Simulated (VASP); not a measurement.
# SiC (F-43m) in VASP: notebook

The runs below take SiC through elastic constants, with LDA.

Program: VASP 6.6.1. These are calculated values, not measurements. Logs are shortened: lines on timing, memory, paths and dates and some standing lists are left out, and cuts for length are marked.

### 1 The cell of the first run

It takes space group F-43m (No. 216, cubic). The conventional cell has a = 4.246 Å, b = 4.246 Å, c = 4.246 Å, α = 90.00°, β = 90.00°, γ = 90.00°. Si (site symmetry -43m) has 4 C at 1.84 Å within 2.4 Å. C (site symmetry -43m) has 4 Si at 1.84 Å within 2.4 Å.

### 2 Elastic constants, LDA

File INCAR:

```
  PREC = Accurate
  ENCUT = 600
  EDIFF = 1E-8
  ISMEAR = 0
  SIGMA = 0.01
  LREAL = F
  LASPH = T
  NELM = 60
  ALGO = Normal
  ISIF = 3
  LWAVE = F
  LCHARG = F
  GGA = CA
  IBRION = 6
  NFREE = 2
  POTIM = 0.015
  NSW = 1
```

File KPOINTS:

```
regular mesh
0
Gamma
  10 10 10
```

File POSCAR:

```
SiC
1.0
    0.0000000000      2.1227575765      2.1227575765
    2.1227575765      0.0000000000      2.1227575765
    2.1227575765      2.1227575765      0.0000000000
Si C
1 1
Direct
    0.0000000000      0.0000000000      0.0000000000
    0.7500000000      0.7500000000      0.7500000000
```

Potentials or basis: VASP PAW LDA potentials, release 64 (Si, C).

The run is started by

```sh
> cat potpaw_LDA.64/Si/POTCAR potpaw_LDA.64/C/POTCAR > POTCAR
> mpirun -np 1 vasp_std > vasp.out
```

OUTCAR:

```text
PREC = Accurate
   ENCUT = 600
   EDIFF = 1E-8
   ISMEAR = 0
   LREAL = F
   LASPH = T
   NELM = 60
   ISIF = 3
   GGA = CA
   IBRION = 6
   NFREE = 2
   POTIM = 0.015
   NSW = 1

 ion  position               nearest neighbor table
   1  0.000  0.000  0.000-   2 1.84   2 1.84   2 1.84   2 1.84
   2  0.750  0.750  0.750-   1 1.84   1 1.84   1 1.84   1 1.84

  LATTYP: Found a face centered cubic cell.
 ALAT       =     4.2455151530

  Lattice vectors:

 A1 = (   0.0000000000,   2.1227575765,   2.1227575765)
 A2 = (   2.1227575765,   0.0000000000,   2.1227575765)
 A3 = (   2.1227575765,   2.1227575765,   0.0000000000)

Analysis of symmetry for initial positions (statically):
=====================================================================
 Subroutine PRICEL returns:
 Original cell was already a primitive cell.

 Routine SETGRP: Setting up the symmetry group for a
 face centered cubic supercell.

 Subroutine GETGRP returns: Found 24 space group operations
 (whereof 24 operations were pure point group operations)
 out of a pool of 48 trial point group operations.

The static configuration has the point symmetry T_d .

Analysis of symmetry for dynamics (positions and initial velocities):
=====================================================================
 Subroutine PRICEL returns:
 Original cell was already a primitive cell.

 Routine SETGRP: Setting up the symmetry group for a
 face centered cubic supercell.

 Subroutine GETGRP returns: Found 24 space group operations
 (whereof 24 operations were pure point group operations)
 out of a pool of 48 trial point group operations.

The dynamic configuration has the point symmetry T_d .

 Subroutine INISYM returns: Found 24 space group operations
 (whereof 24 operations are pure point group operations),
 and found     1 'primitive' translations

----------------------------------------------------------------------------------------

                                     Primitive cell

  volume of cell :      19.1307

  direct lattice vectors                    reciprocal lattice vectors
     0.000000000  2.122757577  2.122757577    -0.235542676  0.235542676  0.235542676
     2.122757577  0.000000000  2.122757577     0.235542676 -0.235542676  0.235542676
     2.122757577  2.122757577  0.000000000     0.235542676  0.235542676 -0.235542676

  length of vectors
     3.002032554  3.002032554  3.002032554     0.407971882  0.407971882  0.407971882

  position of ions in fractional coordinates (direct lattice)
     0.000000000  0.000000000  0.000000000
     0.750000000  0.750000000  0.750000000

  ion indices of the primitive-cell ions
   primitive index   ion index
                 1           1
                 2           2

----------------------------------------------------------------------------------------

 KPOINTS: regular mesh

Automatic generation of k-mesh.
 Grid dimensions read from file:
 generate k-points for:   10   10   10

 Generating k-lattice:

  Cartesian coordinates                     Fractional coordinates (reciprocal lattice)
    -0.023554268  0.023554268  0.023554268     0.100000000  0.000000000  0.000000000
     0.023554268 -0.023554268  0.023554268     0.000000000  0.100000000  0.000000000
     0.023554268  0.023554268 -0.023554268     0.000000000  0.000000000  0.100000000

  Length of vectors
     0.040797188  0.040797188  0.040797188

  Shift w.r.t. Gamma in fractional coordinates (k-lattice)
     0.000000000  0.000000000  0.000000000

 Subroutine IBZKPT returns following result:
 ===========================================

 Found     47 irreducible k-points:

 Following reciprocal coordinates:
            Coordinates               Weight
  0.000000  0.000000  0.000000      1.000000
  0.100000  0.000000  0.000000      8.000000
  0.200000  0.000000  0.000000      8.000000
  0.300000  0.000000  0.000000      8.000000
  0.400000  0.000000  0.000000      8.000000
[... 45 lines left out ...]
   ISYM   =      2    0-nonsym 1-usesym 2-fastsym
   POTIM  = 0.0150    time-step for ionic-motion
   TEBEG  =    0.0;   TEEND  =   0.0 temperature during run
   PSTRESS=    0.0 pullay stress
   NELECT =       8.0000    total number of electrons
   NUPDOWN=      -1.0000    fix difference up-down
   EMIN   =  10.00;   EMAX   =-10.00  energy-range for DOS
   EFERMI =   0.00;   METHOD = LEGACY
   ISMEAR =     0;   SIGMA  =   0.01  broadening in eV -4-tet -1-fermi 0-gaus
   EFERMI_NEDOS =   21; number of points for ismear=-14 and -15
   IALGO  =     38    algorithm
   IMIX   =      4    mixing-type and parameters
     AMIX     =   0.40;   BMIX     =  1.00
     AMIX_MAG =   1.60;   BMIX_MAG =  1.00
  volume/ion in A,a.u.               =       9.57        64.55
  Fermi-wavevector in a.u.,A,eV,Ry     =   1.224225  2.313449 20.391403  1.498726
  Thomas-Fermi vector in A             =   2.359307
   LORBIT       =      0    0 simple, 1 ext, 2 COOP (PROOUT), +10 PAW based schemes
   GGA     = CA    functional components
   LHFCALC =     F    Hartree Fock is set to
   AEXX    =    0.0000 exact exchange contribution
   IVDW    =     0    specifies the selected vdW correction
   LEPSILON=     F    determine dielectric tensor
   LRPA    =     F    only Hartree local field effects (RPA)
 finite differences with symmetry
 non-spin polarized calculation
 Gauss-broadening in eV      SIGMA  =   0.01
  energy-cutoff  :      600.00
  volume of cell :       19.13
 maximum number of plane-waves:       648
   NGX = 11   NGY = 11   NGZ = 11

--------------------------------------- Ionic step        1  -------------------------------------------

 number of electron       7.9999999 magnetization

 Free energy of the ion-electron system (eV)
  ---------------------------------------------------
  ext. energy  EPLUGINS =         0.00000000
  ---------------------------------------------------
  free energy    TOTEN  =       -16.58983970 eV

  energy without entropy =      -16.58983970  energy(sigma->0) =      -16.58983970

------------------------ aborting loop because EDIFF is reached ----------------------------------------

  FORCE on cell =-STRESS in cart. coord.  units (eV):
  Direction    XX          YY          ZZ          XY          YZ          ZX
  --------------------------------------------------------------------------------------
  -------------------------------------------------------------------------------------
  Total        1.8239833      1.8239833      1.8239833      0.0000000      0.0000000      0.0000000
  in kB      152.7566927    152.7566927    152.7566927      0.0000000      0.0000000      0.0000000
  external PRESSURE =     152.7566927 kB  Pullay stress =       0.0000000 kB
[... 89 lines left out ...]
  FREE ENERGIE OF THE ION-ELECTRON SYSTEM (eV)
  ---------------------------------------------------
  free  energy   TOTEN  =       -16.5562882190 eV

  energy  without entropy=      -16.5562882190  energy(sigma->0) =      -16.55628822

[... ionic steps 4 to 14 ...]

--------------------------------------- Ionic step       15  -------------------------------------------

 number of electron       7.9999999 magnetization

------------------------ aborting loop because EDIFF is reached ----------------------------------------
[... 67 lines left out ...]
--------------------------------------- Ionic step       17  -------------------------------------------

 number of electron       7.9999999 magnetization

 Free energy of the ion-electron system (eV)
  ---------------------------------------------------
  ext. energy  EPLUGINS =         0.00000000
  ---------------------------------------------------
  free energy    TOTEN  =       -16.58731374 eV

  energy without entropy =      -16.58731374  energy(sigma->0) =      -16.58731374

 E-fermi :   9.1814     XC(G=0): -11.8937

 val. band max:        9.0493275946   @ k =   0.0000   0.0000   0.0000
 cond. band min:      10.2115906533   @ k =   0.5000   0.5000   0.0000
 fundamental gap:      1.1622630587
 Fermi energy:         9.1814147743

 k-point     1 :       0.0000    0.0000    0.0000
  band No.  band energies     occupation
      1      -6.9637      2.00000
      2       8.9045      2.00000
      3       8.9781      2.00000
      4       9.0493      2.00000
      5      16.2006      0.00000
      6      16.7042      0.00000
      7      16.7307      0.00000
      8      16.7586      0.00000
[... 243 lines left out ...]
 k-point    24 :       0.4000    0.3000    0.0000
  band No.  band energies     occupation
      1      -3.5927      2.00000
      2       3.3735      2.00000
      3       5.6311      2.00000
      4       6.2258      2.00000
      5      11.8446      0.00000
      6      14.8087      0.00000
      7      21.3229      0.00000
      8      21.4893      0.00000

 [... further k-points ...]
[... 5 lines left out ...]
  --------------------------------------------------------------------------------------
  -------------------------------------------------------------------------------------
  Total        1.8230637      1.8301691      1.8301691      0.0000000     -0.1820524      0.0000000
  in kB      152.6796750    153.2747445    153.2747445      0.0000000    -15.2466964      0.0000000
  external PRESSURE =     153.0763880 kB  Pullay stress =       0.0000000 kB
[... 17 lines left out ...]
  FREE ENERGIE OF THE ION-ELECTRON SYSTEM (eV)
  ---------------------------------------------------
  free  energy   TOTEN  =       -16.5873137401 eV

  energy  without entropy=      -16.5873137401  energy(sigma->0) =      -16.58731374

 INTERNAL STRAIN TENSORS FROM STRAINED CELLS
 ============================================

 INTERNAL STRAIN TENSOR FOR ION    1 for displacements in x,y,z  (eV/Angst):
          X           Y           Z          XY          YZ          ZX
  --------------------------------------------------------------------------------
  x     0.00000     0.00000    -0.00000     0.00000   -12.12981    -0.00000
  y    -0.00000     0.00000    -0.00000     0.00000    -0.00000   -12.12931
  z    -0.00000     0.00000     0.00000   -12.12889     0.00000    -0.00000

 INTERNAL STRAIN TENSORS FROM DISPLACED ATOMS
 ============================================

 INTERNAL STRAIN TENSOR FOR ION    1 for displacements in x,y,z  (eV/Angst):
          X           Y           Z          XY          YZ          ZX
  --------------------------------------------------------------------------------
  x    -0.00000     0.00000     0.00000     0.00000   -12.13571     0.00000
  y    -0.00000    -0.00000    -0.00000     0.00000     0.00000   -12.13571
  z     0.00000     0.00000    -0.00000   -12.13571     0.00000     0.00000

 INTERNAL STRAIN TENSOR FOR ION    2 for displacements in x,y,z  (eV/Angst):
          X           Y           Z          XY          YZ          ZX
  --------------------------------------------------------------------------------
  x     0.00000     0.00000     0.00000     0.00000    12.13560     0.00000
  y     0.00000     0.00000     0.00000     0.00000     0.00000    12.13560
  z     0.00000     0.00000     0.00000    12.13560     0.00000     0.00000

 Eigenvectors and eigenvalues of the dynamical matrix
 ----------------------------------------------------

   1 f  =   25.538242 THz   160.461504 2PiTHz  851.864042 cm-1   105.617633 meV
             X         Y         Z           dx          dy          dz
      0.000000  0.000000  0.000000     0.547339   -0.000000   -0.000000
      3.184136  3.184136  3.184136    -0.836911   -0.000000   -0.000000
[... 21 lines left out ...]
   6 f/i=    0.000679 THz     0.004269 2PiTHz    0.022664 cm-1     0.002810 meV
             X         Y         Z           dx          dy          dz
      0.000000  0.000000  0.000000     0.006632    0.535854   -0.642835
      3.184136  3.184136  3.184136     0.004338    0.350448   -0.420414

--------------------------------------------------------------------------------------------------------

 ELASTIC MODULI CONTR FROM IONIC RELAXATION (kBar)
 Direction    XX          YY          ZZ          XY          YZ          ZX
 --------------------------------------------------------------------------------
 XX          -0.0000      0.0000      0.0000      0.0000     -0.0000     -0.0000
 YY           0.0000     -0.0000     -0.0000      0.0000      0.0000     -0.0000
 ZZ           0.0000     -0.0000     -0.0000     -0.0000      0.0000     -0.0000
 XY           0.0000      0.0000     -0.0000   -549.3670      0.0000      0.0000
 YZ          -0.0000      0.0000      0.0000      0.0000   -549.3670      0.0000
 ZX          -0.0000     -0.0000     -0.0000      0.0000      0.0000   -549.3670
 --------------------------------------------------------------------------------

 TOTAL ELASTIC MODULI (kBar)
 Direction    XX          YY          ZZ          XY          YZ          ZX
 --------------------------------------------------------------------------------
 XX        4434.2978   1830.9752   1830.9752     -0.0000      0.0000     -0.0000
 YY        1830.9752   4434.2978   1830.9752     -0.0000      0.0000      0.0000
 ZZ        1830.9752   1830.9752   4434.2978      0.0000      0.0000     -0.0000
 XY          -0.0000     -0.0000      0.0000   2762.4531     -0.0000      0.0000
 YZ           0.0000      0.0000      0.0000     -0.0000   2762.4531      0.0000
 ZX          -0.0000      0.0000     -0.0000      0.0000      0.0000   2762.4531
 --------------------------------------------------------------------------------
```

It took 2.8 min on 1 thread of Intel Xeon Platinum 8259CL at 2.50GHz (Skylake/Cascade Lake), shared host; peak memory 0.23 GiB.

What came out:

* Elastic constants C11, C12, C44: 459, 198, 276 GPa
* Voigt bulk modulus: 285 GPa
* Highest phonon frequency at Γ, LO-TO splitting left out: 852 cm⁻¹

Phonon frequencies in cm⁻¹ (negative: imaginary):
```csv
q point,frequencies
"(0.000, 0.000, 0.000)",0 0 0 852 852 852
```

Elastic tensor in Voigt notation (GPa, in the Cartesian axes of the cell as first typed):
```
459 198 198   0   0   0
198 459 198   0   0   0
198 198 459   0   0   0
  0   0   0 276   0   0
  0   0   0   0 276   0
  0   0   0   0   0 276
```

Clamped-ion elastic tensor (GPa):
```
459 198 198   0   0   0
198 459 198   0   0   0
198 198 459   0   0   0
  0   0   0 331   0   0
  0   0   0   0 331   0
  0   0   0   0   0 331
```

Note on the elastic constants: the cell is under a pressure of 15.3 GPa, the mean of the first three numbers on the first "in kB" line of OUTCAR. With IBRION = 6, VASP's tables follow a convention in which the nine constants of the upper-left block (C11, C12, …, C33) lack the cell's pressure, while stability, moduli and sound speeds follow from the slopes of stress against strain, which include it. So 15.3 GPa was added to those nine, and the others, such as C44, are unchanged. That makes C11 459 GPa in place of 443, and the Voigt bulk modulus 285 GPa in place of 270. The table in the OUTCAR excerpt is as VASP printed it.

Caveat: the cell is under stress, which shifts elastic constants.

### 3 Elastic constants, LDA

This run uses another cell than the first one, of 9.74 Å³/atom, 1.018 times its volume.

File INCAR:

```
SYSTEM = SiC
ALGO     = Normal         ! electronic algorithm
EDIFF    = 1E-8           ! SCF threshold, eV
ENCUT    = 600            ! plane-wave cutoff, eV
GGA      = CA             ! functional
IBRION   = 6              ! ionic algorithm
ISIF     = 3              ! what is computed and relaxed
ISMEAR   = 0              ! smearing method
LASPH    = .TRUE.         ! aspherical terms in the spheres
LCHARG   = .FALSE.        ! write CHGCAR
LREAL    = .FALSE.        ! projectors in reciprocal space
LWAVE    = .FALSE.        ! write WAVECAR
NELM     = 80             ! most SCF steps
NFREE    = 2            
NSW      = 1              ! ionic steps
POTIM    = 0.015          ! step
PREC     = Accurate       ! precision mode
SIGMA    = 0.01           ! smearing width, eV
```

File KPOINTS:

```
k-points
0
G
  10 10 10
  0 0 0
```

File POSCAR:

```
SiC
1.0
    0.0000000000      2.1356067249      2.1356067249
    2.1356067249      0.0000000000      2.1356067249
    2.1356067249      2.1356067249      0.0000000000
Si C
1 1
Direct
    0.0000000000      0.0000000000      0.0000000000
    0.7500000000      0.7500000000      0.7500000000
```

Potentials or basis: VASP PAW LDA potentials, release 64 (Si, C).

The run is started by

```sh
> cat potpaw_LDA.64/Si/POTCAR potpaw_LDA.64/C/POTCAR > POTCAR
> mpirun -np 1 vasp_std > vasp.out
```

It took 2.9 min on 1 thread of Intel Xeon Platinum 8259CL at 2.50GHz (Skylake/Cascade Lake), shared host; peak memory 0.23 GiB.

It converged, with:

| Item | Value |
| --- | --- |
| Elastic constants C11, C12, C44 | 441, 180, 269 GPa |
| Voigt bulk modulus | 267 GPa |
| Highest phonon frequency at Γ, LO-TO splitting left out | 835 cm⁻¹ |

Phonon frequencies in cm⁻¹ (negative: imaginary):
```tsv
q point	frequencies
(0.000, 0.000, 0.000)	0 0 0 835 835 835
```

Elastic tensor in Voigt notation (GPa, in the Cartesian axes of the cell as first typed):
```
441 180 180   0   0   0
180 441 180   0   0   0
180 180 441   0   0   0
  0   0   0 269   0   0
  0   0   0   0 269   0
  0   0   0   0   0 269
```

Clamped-ion elastic tensor (GPa):
```
441 180 180   0   0   0
180 441 180   0   0   0
180 180 441   0   0   0
  0   0   0 316   0   0
  0   0   0   0 316   0
  0   0   0   0   0 316
```

Note on the elastic constants: here the cell is under a pressure of 10.3 GPa, so 10.3 GPa was added to the nine constants of the upper-left block (C11, C12, …, C33). That makes C11 441 GPa in place of 430, and the Voigt bulk modulus 267 GPa in place of 257.

Caveat: the cell is under stress, which shifts elastic constants.
